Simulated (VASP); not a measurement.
# CeO2 (Fm-3m) in VASP: electric field gradients with PBE

Aim: the electric field gradients of CeO2 with PBE.

Program: VASP 6.6.1. These are calculated values, not measurements. Logs are shortened: lines on timing, memory, paths and dates and some standing lists are left out, and cuts for length are marked.

**1. The cell of the first run**

The structure is cubic, space group Fm-3m (No. 225). The conventional cell has a = 5.407 Å, b = 5.407 Å, c = 5.407 Å, α = 90.00°, β = 90.00°, γ = 90.00°. Ce (site symmetry m-3m) has 8 O at 2.34 Å within 3.1 Å. Within 3.1 Å of O (site symmetry -43m) lie 4 Ce at 2.34 Å and 6 O at 2.70 Å.

**2. Electric field gradients, PBE**

Contents of INCAR:

```
PREC = Accurate
ENCUT = 520
EDIFF = 1E-8
ISMEAR = 0
SIGMA = 0.05
LREAL = False
LASPH = True
NELM = 200
ALGO = Normal
ISIF = 2
LWAVE = False
LCHARG = False
GGA = PE
LEFG = True
NBANDS = 19
GGA_COMPAT = False
LMAXMIX = 6
```

Contents of KPOINTS:

```
regular mesh
0
Gamma
  12 12 12
```

Contents of POSCAR:

```
CeO2
1.0
    0.0000000000      2.7036500000      2.7036500000
    2.7036500000      0.0000000000      2.7036500000
    2.7036500000      2.7036500000      0.0000000000
Ce O
1 2
Direct
    0.0000000000      0.0000000000      0.0000000000
    0.2500000000      0.2500000000      0.2500000000
    0.7500000000      0.7500000000      0.7500000000
```

Potentials or basis: VASP PAW PBE potentials, release 64 (Ce, O).

Started as:

```bash
$ cat potpaw_PBE.64/Ce/POTCAR potpaw_PBE.64/O/POTCAR > POTCAR
$ mpirun -np 1 vasp_std > vasp.out
```

OUTCAR:

```text
PREC = Accurate
   ENCUT = 520
   EDIFF = 1E-8
   ISMEAR = 0
   LREAL = False
   LASPH = True
   NELM = 200
   ISIF = 2
   GGA = PE

 ion  position               nearest neighbor table
   1  0.000  0.000  0.000-   3 2.34   3 2.34   3 2.34   2 2.34   3 2.34   2 2.34   2 2.34   2 2.34

   2  0.250  0.250  0.250-   1 2.34   1 2.34   1 2.34   1 2.34
   3  0.750  0.750  0.750-   1 2.34   1 2.34   1 2.34   1 2.34

  LATTYP: Found a face centered cubic cell.
 ALAT       =     5.4073000000

  Lattice vectors:

 A1 = (   0.0000000000,   2.7036500000,   2.7036500000)
 A2 = (   2.7036500000,   0.0000000000,   2.7036500000)
 A3 = (   2.7036500000,   2.7036500000,   0.0000000000)

Analysis of symmetry for initial positions (statically):
=====================================================================
 Subroutine PRICEL returns:
 Original cell was already a primitive cell.

 Routine SETGRP: Setting up the symmetry group for a
 face centered cubic supercell.

 Subroutine GETGRP returns: Found 48 space group operations
 (whereof 48 operations were pure point group operations)
 out of a pool of 48 trial point group operations.

The static configuration has the point symmetry O_h .

Analysis of symmetry for dynamics (positions and initial velocities):
=====================================================================
 Subroutine PRICEL returns:
 Original cell was already a primitive cell.

 Routine SETGRP: Setting up the symmetry group for a
 face centered cubic supercell.

 Subroutine GETGRP returns: Found 48 space group operations
 (whereof 48 operations were pure point group operations)
 out of a pool of 48 trial point group operations.

The dynamic configuration has the point symmetry O_h .

 Subroutine INISYM returns: Found 48 space group operations
 (whereof 48 operations are pure point group operations),
 and found     1 'primitive' translations

----------------------------------------------------------------------------------------

                                     Primitive cell

  volume of cell :      39.5259

  direct lattice vectors                    reciprocal lattice vectors
     0.000000000  2.703650000  2.703650000    -0.184935180  0.184935180  0.184935180
     2.703650000  0.000000000  2.703650000     0.184935180 -0.184935180  0.184935180
     2.703650000  2.703650000  0.000000000     0.184935180  0.184935180 -0.184935180

  length of vectors
     3.823538498  3.823538498  3.823538498     0.320317128  0.320317128  0.320317128

  position of ions in fractional coordinates (direct lattice)
     0.000000000  0.000000000  0.000000000
     0.250000000  0.250000000  0.250000000
     0.750000000  0.750000000  0.750000000

  ion indices of the primitive-cell ions
   primitive index   ion index
                 1           1
                 2           2
                 3           3

----------------------------------------------------------------------------------------

 KPOINTS: regular mesh

Automatic generation of k-mesh.
 Grid dimensions read from file:
 generate k-points for:   12   12   12

 Generating k-lattice:

  Cartesian coordinates                     Fractional coordinates (reciprocal lattice)
    -0.015411265  0.015411265  0.015411265     0.083333333  0.000000000  0.000000000
     0.015411265 -0.015411265  0.015411265     0.000000000  0.083333333  0.000000000
     0.015411265  0.015411265 -0.015411265     0.000000000  0.000000000  0.083333333

  Length of vectors
     0.026693094  0.026693094  0.026693094

  Shift w.r.t. Gamma in fractional coordinates (k-lattice)
     0.000000000  0.000000000  0.000000000

 Subroutine IBZKPT returns following result:
 ===========================================

 Found     72 irreducible k-points:

 Following reciprocal coordinates:
            Coordinates               Weight
  0.000000  0.000000  0.000000      1.000000
  0.083333  0.000000  0.000000      8.000000
  0.166667  0.000000  0.000000      8.000000
  0.250000  0.000000  0.000000      8.000000
  0.333333  0.000000  0.000000      8.000000
  0.416667  0.000000  0.000000      8.000000
[... 16 lines left out ...]
  0.500000  0.166667  0.000000     24.000000
 -0.416667  0.166667  0.000000     24.000000
 [... further k-points ...]
   k-points           NKPTS =     72   k-points in BZ     NKDIM =     72   number of bands    NBANDS=     19
   number of dos      NEDOS =    301   number of ions     NIONS =      3
   total plane-waves  NPLWV =  21952
   dimension x,y,z NGX =    28 NGY =   28 NGZ =   28
   dimension x,y,z NGXF=    56 NGYF=   56 NGZF=   56
   ions per type =               1   2
   NGX,Y,Z   is equivalent  to a cutoff of  12.17, 12.17, 12.17 a.u.
   NGXF,Y,Z  is equivalent  to a cutoff of  24.35, 24.35, 24.35 a.u.
 SYSTEM =  unknown system
   PREC   = accura    normal or accurate (medium, high low for compatibility)
   ISTART =      0    job   : 0-new  1-cont  2-samecut
   ICHARG =      2    charge: 1-file 2-atom 10-const
   ISPIN  =      1    spin polarized calculation?
   LNONCOLLINEAR =      F non collinear calculations
   LSORBIT =      F    spin-orbit coupling
   LASPH  =      T    aspherical Exc in radial PAW
   ENCUT  =  520.0 eV  38.22 Ry    6.18 a.u.   7.11  7.11  7.11*2*pi/ulx,y,z
   NELM   =    200;   NELMIN=  2; NELMDL= -5     # of ELM steps
   EDIFF  = 0.1E-07   stopping-criterion for ELM
   LREAL  =      F    real-space projection
   EDIFFG = 0.1E-06   stopping-criterion for IOM
   NSW    =      0    number of steps for IOM
   IBRION =     -1    ionic relax: 0-MD 1-quasi-New 2-CG
   NFREE  =      0    steps in history (QN), initial steepest desc. (CG)
   ISIF   =      2    stress and relaxation
   ISYM   =      2    0-nonsym 1-usesym 2-fastsym
   POTIM  = 0.5000    time-step for ionic-motion
   TEBEG  =    0.0;   TEEND  =   0.0 temperature during run
   PSTRESS=    0.0 pullay stress
   NELECT =      24.0000    total number of electrons
   NUPDOWN=      -1.0000    fix difference up-down
   EMIN   =  10.00;   EMAX   =-10.00  energy-range for DOS
   EFERMI =   0.00;   METHOD = LEGACY
   ISMEAR =     0;   SIGMA  =   0.05  broadening in eV -4-tet -1-fermi 0-gaus
   EFERMI_NEDOS =   21; number of points for ismear=-14 and -15
   IALGO  =     38    algorithm
   IMIX   =      4    mixing-type and parameters
     AMIX     =   0.40;   BMIX     =  1.00
     AMIX_MAG =   1.60;   BMIX_MAG =  1.00
  volume/ion in A,a.u.               =      13.18        88.91
  Fermi-wavevector in a.u.,A,eV,Ry     =   1.386282  2.619692 26.147357  1.921777
  Thomas-Fermi vector in A             =   2.510612
   LORBIT       =      0    0 simple, 1 ext, 2 COOP (PROOUT), +10 PAW based schemes
   GGA     = PE    functional components
   LHFCALC =     F    Hartree Fock is set to
   AEXX    =    0.0000 exact exchange contribution
   IVDW    =     0    specifies the selected vdW correction
   LEPSILON=     F    determine dielectric tensor
   LRPA    =     F    only Hartree local field effects (RPA)
 non-spin polarized calculation
 Gauss-broadening in eV      SIGMA  =   0.05
  energy-cutoff  :      520.00
  volume of cell :       39.53
 maximum number of plane-waves:      1090
   NGX = 15   NGY = 15   NGZ = 15

 number of electron      23.9999995 magnetization

 Free energy of the ion-electron system (eV)
  ---------------------------------------------------
  ext. energy  EPLUGINS =         0.00000000
  ---------------------------------------------------
  free energy    TOTEN  =       -26.20574825 eV

  energy without entropy =      -26.20574825  energy(sigma->0) =      -26.20574825

 E-fermi :   5.6872     XC(G=0): -11.3371

 val. band max:        5.3699906411   @ k =  -0.2500   0.2500   0.0000
 cond. band min:       7.3268174445   @ k =   0.5000   0.0000   0.0000
 fundamental gap:      1.9568268034
 Fermi energy:         5.6872271228

 k-point     1 :       0.0000    0.0000    0.0000
  band No.  band energies     occupation
      1     -27.0489      2.00000
      2     -10.9714      2.00000
      3     -10.0257      2.00000
      4      -9.1919      2.00000
      5      -9.1919      2.00000
      6      -9.1919      2.00000
[... 11 lines left out ...]
     18       8.3199      0.00000
     19       8.3199      0.00000

 k-point     2 :       0.0833    0.0000    0.0000
  band No.  band energies     occupation
      1     -27.0348      2.00000
      2     -11.2419      2.00000
      3     -10.0786      2.00000
      4      -9.2092      2.00000
      5      -9.2092      2.00000
      6      -8.9164      2.00000
[... 11 lines left out ...]
     18       8.2735      0.00000
     19       8.2735      0.00000

 k-point     3 :       0.1667    0.0000    0.0000
  band No.  band energies     occupation
      1     -26.9966      2.00000
      2     -11.7696      2.00000
      3     -10.2424      2.00000
      4      -9.2560      2.00000
      5      -9.2560      2.00000
      6      -8.3460      2.00000
[... 11 lines left out ...]
     18       8.1834      0.00000
     19       8.1834      0.00000

 k-point     4 :       0.2500    0.0000    0.0000
  band No.  band energies     occupation
      1     -26.9436      2.00000
      2     -12.2988      2.00000
      3     -10.4572      2.00000
      4      -9.3184      2.00000
      5      -9.3184      2.00000
      6      -7.7425      2.00000
[... 11 lines left out ...]
     18       8.1262      0.00000
     19       8.1262      0.00000

 k-point     5 :       0.3333    0.0000    0.0000
  band No.  band energies     occupation
      1     -26.8893      2.00000
      2     -12.7310      2.00000
      3     -10.6546      2.00000
      4      -9.3791      2.00000
      5      -9.3791      2.00000
      6      -7.2273      2.00000
[... 11 lines left out ...]
     18       8.1246      0.00000
     19       8.1246      0.00000
[... 334 lines left out ...]
      2     -12.6226      2.00000
      3     -10.9242      2.00000
      4      -9.4937      2.00000
      5      -9.0034      2.00000
      6      -7.3564      2.00000
[... 11 lines left out ...]
     18       8.0858      0.00000
     19       8.1060      0.00000

 k-point    22 :       0.4167    0.1667    0.0000
  band No.  band energies     occupation
      1     -26.8448      2.00000
      2     -12.8576      2.00000
      3     -11.3111      2.00000
      4      -9.5314      2.00000
      5      -8.7760      2.00000
      6      -7.1112      2.00000
[... 11 lines left out ...]
     18       8.0737      0.00000
     19       8.2084      0.00000

 k-point    23 :       0.5000    0.1667    0.0000
  band No.  band energies     occupation
      1     -26.8163      2.00000
      2     -12.9713      2.00000
      3     -11.5798      2.00000
      4      -9.5342      2.00000
      5      -8.6199      2.00000
      6      -6.9923      2.00000
[... 11 lines left out ...]
     18       8.0555      0.00000
     19       8.2940      0.00000

 k-point    24 :      -0.4167    0.1667    0.0000
  band No.  band energies     occupation
      1     -26.8126      2.00000
      2     -12.9539      2.00000
      3     -11.6911      2.00000
      4      -9.5016      2.00000
      5      -8.5312      2.00000
      6      -7.0350      2.00000
[... 11 lines left out ...]
     18       8.0152      0.00000
     19       8.3066      0.00000

 [... further k-points ...]
[... 5 lines left out ...]
  --------------------------------------------------------------------------------------
  -------------------------------------------------------------------------------------
  Total        1.4331984      1.4331984      1.4331984     -0.0000000      0.0000000      0.0000000
  in kB       58.0945635     58.0945635     58.0945635     -0.0000000      0.0000000      0.0000000
  external PRESSURE =      58.0945635 kB  Pullay stress =       0.0000000 kB

 VOLUME and BASIS-vectors are now :
 -----------------------------------------------------------------------------
  energy-cutoff  :      520.00
  volume of cell :       39.53
      direct lattice vectors                 reciprocal lattice vectors
     0.000000000  2.703650000  2.703650000    -0.184935180  0.184935180  0.184935180
     2.703650000  0.000000000  2.703650000     0.184935180 -0.184935180  0.184935180
     2.703650000  2.703650000  0.000000000     0.184935180  0.184935180 -0.184935180

 POSITION                                       TOTAL-FORCE (eV/Angst)
 -----------------------------------------------------------------------------------
      0.00000      0.00000      0.00000        -0.000000      0.000000      0.000000
      1.35183      1.35183      1.35183         0.000000     -0.000000      0.000000
      4.05548      4.05548      4.05548        -0.000000      0.000000     -0.000000
 -----------------------------------------------------------------------------------
    total drift:                                0.000000      0.000000      0.000000

  FREE ENERGIE OF THE ION-ELECTRON SYSTEM (eV)
  ---------------------------------------------------
  free  energy   TOTEN  =       -26.2057482524 eV

  energy  without entropy=      -26.2057482524  energy(sigma->0) =      -26.20574825

 Electric field gradients (V/A^2)
---------------------------------------------------------------------
 ion       V_xx      V_yy      V_zz      V_xy      V_xz      V_yz
---------------------------------------------------------------------
   1       0.000    -0.000     0.000    -0.000    -0.000    -0.000
   2      -0.000    -0.000     0.000     0.004     0.004     0.004
   3      -0.000    -0.000     0.000     0.004     0.004     0.004
---------------------------------------------------------------------

 Electric field gradients after diagonalization (V/A^2)
 (convention: |V_zz| > |V_xx| > |V_yy|)
----------------------------------------------------------------------
 ion       V_xx      V_yy      V_zz     asymmetry (V_yy - V_xx)/ V_zz
----------------------------------------------------------------------
   1       0.000     0.000    -0.001       0.000
   2      -0.004    -0.004     0.008       0.000
   3      -0.004    -0.004     0.008       0.000
----------------------------------------------------------------------

           NMR quadrupolar parameters

 Cq : quadrupolar parameter    Cq=e*Q*V_zz/h
 eta: asymmetry parameters     (V_yy - V_xx)/ V_zz
 Q  : nuclear electric quadrupole moment in mb (millibarn)
----------------------------------------------------------------------
 ion       Cq(MHz)       eta       Q (mb)
----------------------------------------------------------------------
   1      -0.000       0.000       1.000
   2       0.000       0.000       1.000
   3       0.000       0.000       1.000
----------------------------------------------------------------------
```

Wall time 77 s (1 thread of Intel Xeon 8481C, shared host); peak memory 0.21 GiB.

Results:

* Free energy: -26.2057 eV
* Pressure: 5.8 GPa
* Band gap on the k mesh: 1.96 eV (least direct gap 2.06 eV)
* Largest electric field gradient by atom: under 0.05 V/Å² on every atom

Levels at points of the mesh, in eV from the valence-band top:
| k point | band 10 | band 11 | band 12 | band 13 | band 14 | band 15 |
| --- | --- | --- | --- | --- | --- | --- |
| (0.00, 0.00, 0.00) | -0.62 | -0.62 | -0.62 | 2.29 | 2.29 | 2.29 |
| (0.50, 0.00, 0.00) | -1.22 | -0.80 | -0.80 | 1.96 | 2.14 | 2.14 |
| (0.50, 0.50, 0.00) | -0.80 | -0.80 | -0.63 | 2.00 | 2.10 | 2.10 |

Caveat: the cell stands under pressure; spin-orbit coupling is left out, which moves the levels of the heavy elements. A k mesh can miss the band edges.
